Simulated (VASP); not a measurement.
# ZnS (P1) in VASP: single point with LDA

Aim: the single point of ZnS with LDA.

Program: VASP 6.6.1. These are calculated values, not measurements. Logs are shortened: lines on timing, memory, paths and dates and some standing lists are left out, and cuts for length are marked.

## 1. The cell of the first run

The typed cell holds 8 atoms: a = 7.642 Å, b = 7.642 Å, c = 3.821 Å, α = 60.00°, β = 60.00°, γ = 60.00°.

## 2. Single point, LDA

Input file INCAR:

```
ALGO = Normal
EDIFF = 1E-6
ENCUT = 400
GGA = CA
GGA_COMPAT = F
ISIF = 2
ISMEAR = 0
LASPH = T
LCHARG = F
LREAL = F
LWAVE = F
NBANDS = 46
NELM = 120
PREC = Accurate
SIGMA = 0.01
```

Input file KPOINTS:

```
k-points
0
Gamma
  3 3 3
```

Input file POSCAR:

```
ZnS
1.0
    7.6424100000      0.0000000000      0.0000000000
    3.8212050000      6.6185212061      0.0000000000
    1.9106025000      1.1030868677      3.1200008175
Zn S
4 4
Direct
    0.1176217714      0.0994936854      0.2790069782
    0.1337394969      0.6372222378      0.2219400059
    0.6199007496      0.1363271004      0.2159813537
    0.6271108745      0.6292902374      0.2533800618
   -0.0133340785      0.0083346562      0.0134983939
    0.0147957477      0.4911148582      0.0055198703
    0.4996145662     -0.0072086317      0.0354826830
    0.5022420130      0.5030008956      0.0060483959
```

Potentials or basis: VASP PAW LDA potentials, release 64 (Zn, S).

Run with:

```
cat potpaw_LDA.64/Zn/POTCAR potpaw_LDA.64/S/POTCAR > POTCAR
mpirun -np 1 vasp_std > vasp.out
```

OUTCAR:

```text
EDIFF = 1E-6
   ENCUT = 400
   GGA = CA
   ISIF = 2
   ISMEAR = 0
   LASPH = T
   LREAL = F
   NELM = 120
   PREC = Accurate

 ion  position               nearest neighbor table
   1  0.118  0.099  0.279-   5 2.22   5 2.30   7 2.39   6 2.45
   2  0.134  0.637  0.222-   8 2.30   5 2.32   6 2.33   6 2.45
   3  0.620  0.136  0.216-   7 2.22   8 2.29   5 2.29   7 2.56
   4  0.627  0.629  0.253-   7 2.27   8 2.34   8 2.35   6 2.42
   5  0.987  0.008  0.013-   1 2.22   3 2.29   1 2.30   2 2.32
   6  0.015  0.491  0.006-   2 2.33   4 2.42   2 2.45   1 2.45
   7  0.500  0.993  0.035-   3 2.22   4 2.27   1 2.39   3 2.56
   8  0.502  0.503  0.006-   3 2.29   2 2.30   4 2.34   4 2.35

  LATTYP: Found a base centered orthorhombic cell.
 ALAT       =     7.6424100000
 B/A-ratio  =     1.4142135624
 C/A-ratio  =     0.5000000000

  Lattice vectors:

 A1 = (  -1.9106025000,  -5.5154343384,   3.1200008175)
 A2 = (   5.7318075000,  -1.1030868677,  -3.1200008175)
 A3 = (   1.9106025000,   1.1030868677,   3.1200008175)

Analysis of symmetry for initial positions (statically):
=====================================================================
 Subroutine PRICEL returns:
 Original cell was already a primitive cell.

 Routine SETGRP: Setting up the symmetry group for a
 base centered orthorhombic supercell.

 Subroutine GETGRP returns: Found  1 space group operations
 (whereof  1 operations were pure point group operations)
 out of a pool of  8 trial point group operations.

The static configuration has the point symmetry C_1 .

Analysis of symmetry for dynamics (positions and initial velocities):
=====================================================================
 Subroutine PRICEL returns:
 Original cell was already a primitive cell.

 Routine SETGRP: Setting up the symmetry group for a
 base centered orthorhombic supercell.

 Subroutine GETGRP returns: Found  1 space group operations
 (whereof  1 operations were pure point group operations)
 out of a pool of  8 trial point group operations.

The dynamic configuration has the point symmetry C_1 .

 Subroutine INISYM returns: Found  1 space group operations
 (whereof  1 operations are pure point group operations),
 and found     1 'primitive' translations

----------------------------------------------------------------------------------------

                                     Primitive cell

  volume of cell :     157.8142

  direct lattice vectors                    reciprocal lattice vectors
     7.642410000  0.000000000  0.000000000     0.130848777 -0.075545576 -0.053418789
     3.821205000  6.618521206  0.000000000     0.000000000  0.151091153 -0.053418789
     1.910602500  1.103086868  3.120000817     0.000000000  0.000000000  0.320512737

  length of vectors
     7.642410000  7.642410000  3.821205000     0.160256368  0.160256368  0.320512737

  position of ions in fractional coordinates (direct lattice)
     0.117621771  0.099493685  0.279006978
     0.133739497  0.637222238  0.221940006
     0.619900750  0.136327100  0.215981354
     0.627110874  0.629290237  0.253380062
     0.986665921  0.008334656  0.013498394
     0.014795748  0.491114858  0.005519870
     0.499614566  0.992791368  0.035482683
     0.502242013  0.503000896  0.006048396

  ion indices of the primitive-cell ions
   primitive index   ion index
                 1           1
                 2           2
                 3           3
                 4           4
                 5           5
                 6           6
                 7           7
                 8           8

----------------------------------------------------------------------------------------

 KPOINTS: k-points

Automatic generation of k-mesh.
 Grid dimensions read from file:
 generate k-points for:    3    3    3

 Generating k-lattice:

  Cartesian coordinates                     Fractional coordinates (reciprocal lattice)
     0.043616259 -0.025181859 -0.017806263     0.333333333  0.000000000  0.000000000
     0.000000000  0.050363718 -0.017806263     0.000000000  0.333333333  0.000000000
     0.000000000  0.000000000  0.106837579     0.000000000  0.000000000  0.333333333

  Length of vectors
     0.053418789  0.053418789  0.106837579

  Shift w.r.t. Gamma in fractional coordinates (k-lattice)
     0.000000000  0.000000000  0.000000000

 Subroutine IBZKPT returns following result:
 ===========================================

 Found     14 irreducible k-points:

 Following reciprocal coordinates:
            Coordinates               Weight
  0.000000  0.000000  0.000000      1.000000
  0.333333  0.000000  0.000000      2.000000
  0.000000 -0.333333 -0.000000      2.000000
  0.333333  0.333333  0.000000      2.000000
 -0.333333  0.333333 -0.000000      2.000000
  0.000000  0.000000  0.333333      2.000000
 -0.333333 -0.333333  0.333333      2.000000
  0.333333  0.000000  0.333333      2.000000
  0.333333 -0.333333  0.333333      2.000000
  0.000000 -0.333333 -0.333333      2.000000
  0.333333 -0.333333 -0.333333      2.000000
 -0.333333 -0.000000  0.333333      2.000000
  0.000000 -0.333333  0.333333      2.000000
  0.333333  0.333333  0.333333      2.000000
   k-points           NKPTS =     14   k-points in BZ     NKDIM =     14   number of bands    NBANDS=     46
   number of dos      NEDOS =    301   number of ions     NIONS =      8
   total plane-waves  NPLWV =  70000
   dimension x,y,z NGX =    50 NGY =   50 NGZ =   28
   dimension x,y,z NGXF=   100 NGYF=  100 NGZF=   56
   ions per type =               4   4
   NGX,Y,Z   is equivalent  to a cutoff of  10.88, 10.88, 12.18 a.u.
   NGXF,Y,Z  is equivalent  to a cutoff of  21.75, 21.75, 24.36 a.u.
 SYSTEM =  unknown system
   PREC   = accura    normal or accurate (medium, high low for compatibility)
   ISTART =      0    job   : 0-new  1-cont  2-samecut
   ICHARG =      2    charge: 1-file 2-atom 10-const
   ISPIN  =      1    spin polarized calculation?
   LNONCOLLINEAR =      F non collinear calculations
   LSORBIT =      F    spin-orbit coupling
   LASPH  =      T    aspherical Exc in radial PAW
   ENCUT  =  400.0 eV  29.40 Ry    5.42 a.u.  12.46 12.46  6.23*2*pi/ulx,y,z
   NELM   =    120;   NELMIN=  2; NELMDL= -5     # of ELM steps
   EDIFF  = 0.1E-05   stopping-criterion for ELM
   LREAL  =      F    real-space projection
   EDIFFG = 0.1E-04   stopping-criterion for IOM
   NSW    =      0    number of steps for IOM
   IBRION =     -1    ionic relax: 0-MD 1-quasi-New 2-CG
   NFREE  =      0    steps in history (QN), initial steepest desc. (CG)
   ISIF   =      2    stress and relaxation
   ISYM   =      2    0-nonsym 1-usesym 2-fastsym
   POTIM  = 0.5000    time-step for ionic-motion
   TEBEG  =    0.0;   TEEND  =   0.0 temperature during run
   PSTRESS=    0.0 pullay stress
   NELECT =      72.0000    total number of electrons
   NUPDOWN=      -1.0000    fix difference up-down
   EMIN   =  10.00;   EMAX   =-10.00  energy-range for DOS
   EFERMI =   0.00;   METHOD = LEGACY
   ISMEAR =     0;   SIGMA  =   0.01  broadening in eV -4-tet -1-fermi 0-gaus
   EFERMI_NEDOS =   21; number of points for ismear=-14 and -15
   IALGO  =     38    algorithm
   IMIX   =      4    mixing-type and parameters
     AMIX     =   0.40;   BMIX     =  1.00
     AMIX_MAG =   1.60;   BMIX_MAG =  1.00
  volume/ion in A,a.u.               =      19.73       133.12
  Fermi-wavevector in a.u.,A,eV,Ry     =   1.260290  2.381602 21.610537  1.588330
  Thomas-Fermi vector in A             =   2.393807
   LORBIT       =      0    0 simple, 1 ext, 2 COOP (PROOUT), +10 PAW based schemes
   GGA     = CA    functional components
   LHFCALC =     F    Hartree Fock is set to
   AEXX    =    0.0000 exact exchange contribution
   IVDW    =     0    specifies the selected vdW correction
   LEPSILON=     F    determine dielectric tensor
   LRPA    =     F    only Hartree local field effects (RPA)
 non-spin polarized calculation
 Gauss-broadening in eV      SIGMA  =   0.01
  energy-cutoff  :      400.00
  volume of cell :      157.81
 maximum number of plane-waves:      2885
 NGX is ok and might be reduce to    50

 number of electron      72.0000007 magnetization

 Free energy of the ion-electron system (eV)
  ---------------------------------------------------
  ext. energy  EPLUGINS =         0.00000000
  ---------------------------------------------------
  free energy    TOTEN  =       -32.21219904 eV

  energy without entropy =      -32.21219904  energy(sigma->0) =      -32.21219904

 E-fermi :   2.1050     XC(G=0): -10.0355

 val. band max:        2.0393955710   @ k =   0.0000   0.0000   0.0000
 cond. band min:       3.7759158766   @ k =   0.0000   0.0000   0.0000
 fundamental gap:      1.7365203056
 Fermi energy:         2.1050045907

 k-point     1 :       0.0000    0.0000    0.0000
  band No.  band energies     occupation
      1     -11.2960      2.00000
      2     -10.5145      2.00000
      3     -10.0815      2.00000
      4      -9.6629      2.00000
      5      -4.8165      2.00000
      6      -4.7525      2.00000
[... 38 lines left out ...]
     45       8.4715      0.00000
     46       8.5550      0.00000

 k-point     2 :       0.3333    0.0000    0.0000
  band No.  band energies     occupation
      1     -11.1160      2.00000
      2     -10.6793      2.00000
      3     -10.1019      2.00000
      4      -9.7435      2.00000
      5      -4.8037      2.00000
      6      -4.7276      2.00000
[... 38 lines left out ...]
     45       8.6716      0.00000
     46       8.7969      0.00000

 k-point     3 :       0.0000   -0.3333   -0.0000
  band No.  band energies     occupation
      1     -11.1381      2.00000
      2     -10.6022      2.00000
      3     -10.1901      2.00000
      4      -9.7114      2.00000
      5      -4.8010      2.00000
      6      -4.7414      2.00000
[... 528 lines left out ...]
     45       9.2343      0.00000
     46       9.5157      0.00000

 k-point    14 :       0.3333    0.3333    0.3333
  band No.  band energies     occupation
      1     -10.8394      2.00000
      2     -10.2613      2.00000
      3     -10.0177      2.00000
      4      -9.5355      2.00000
      5      -4.7485      2.00000
      6      -4.6582      2.00000
[... 38 lines left out ...]
     45       8.8671      0.00000
     46       9.0459      0.00000

------------------------ aborting loop because EDIFF is reached ----------------------------------------

  FORCE on cell =-STRESS in cart. coord.  units (eV):
  Direction    XX          YY          ZZ          XY          YZ          ZX
  --------------------------------------------------------------------------------------
  -------------------------------------------------------------------------------------
  Total       -3.0001259     -3.6499864     -4.2448093      0.9405756      0.5209652      1.1395608
  in kB      -30.4581873    -37.0557687    -43.0945910      9.5490091      5.2889969     11.5691670
  external PRESSURE =     -36.8695157 kB  Pullay stress =       0.0000000 kB

 VOLUME and BASIS-vectors are now :
 -----------------------------------------------------------------------------
  energy-cutoff  :      400.00
  volume of cell :      157.81
      direct lattice vectors                 reciprocal lattice vectors
     7.642410000  0.000000000  0.000000000     0.130848777 -0.075545576 -0.053418789
     3.821205000  6.618521206  0.000000000     0.000000000  0.151091153 -0.053418789
     1.910602500  1.103086868  3.120000817     0.000000000  0.000000000  0.320512737

 POSITION                                       TOTAL-FORCE (eV/Angst)
 -----------------------------------------------------------------------------------
      1.81217      0.96627      0.87050         0.986297      0.840542     -0.333682
      3.88109      4.46229      0.69245        -0.365713     -0.314743      0.651987
      5.67112      1.14053      0.67386         0.202346      0.250387      0.833454
      7.68139      4.44447      0.79055         0.497446     -0.459110     -0.062804
      7.59814      0.07005      0.04212        -0.196247     -0.572866     -0.106981
      2.00027      3.25654      0.01722        -0.419989      0.130644     -0.149199
      7.67971      6.60995      0.11071        -0.820380      0.065323     -0.731524
      5.77197      3.33579      0.01887         0.116241      0.059822     -0.101250
 -----------------------------------------------------------------------------------
    total drift:                                0.000435      0.002294     -0.001707

  FREE ENERGIE OF THE ION-ELECTRON SYSTEM (eV)
  ---------------------------------------------------
  free  energy   TOTEN  =       -32.2121990360 eV

  energy  without entropy=      -32.2121990360  energy(sigma->0) =      -32.21219904
```

Wall time 2.1 min (1 thread of Intel Xeon 8259CL, shared host); peak memory 0.22 GiB.

Results:

```
Free energy            : -32.2122 eV
Pressure               : -3.7 GPa
Largest force          : 1.338 eV/Å
Band gap on the k mesh : 1.74 eV
```

Forces on the atoms (eV/Å):
```
Zn   0.986  0.841 -0.334
Zn  -0.366 -0.315  0.652
Zn   0.202  0.250  0.833
Zn   0.497 -0.459 -0.063
S   -0.196 -0.573 -0.107
S   -0.420  0.131 -0.149
S   -0.820  0.065 -0.732
S    0.116  0.060 -0.101
```

Levels at points of the mesh, in eV from the valence-band top:
```csv
k point,band 32,band 33,band 34,band 35,band 36,band 37,band 38,band 39,band 40,band 41
"(0.00, 0.00, 0.00)",-0.93,-0.61,-0.14,-0.07,0.00,1.74,2.90,3.05,3.13,3.73
```

Caveat: the k points lie up to 0.55 Å⁻¹ apart; forces of over 1 eV/Å act on the atoms, so gaps and moduli don't describe the material at rest.
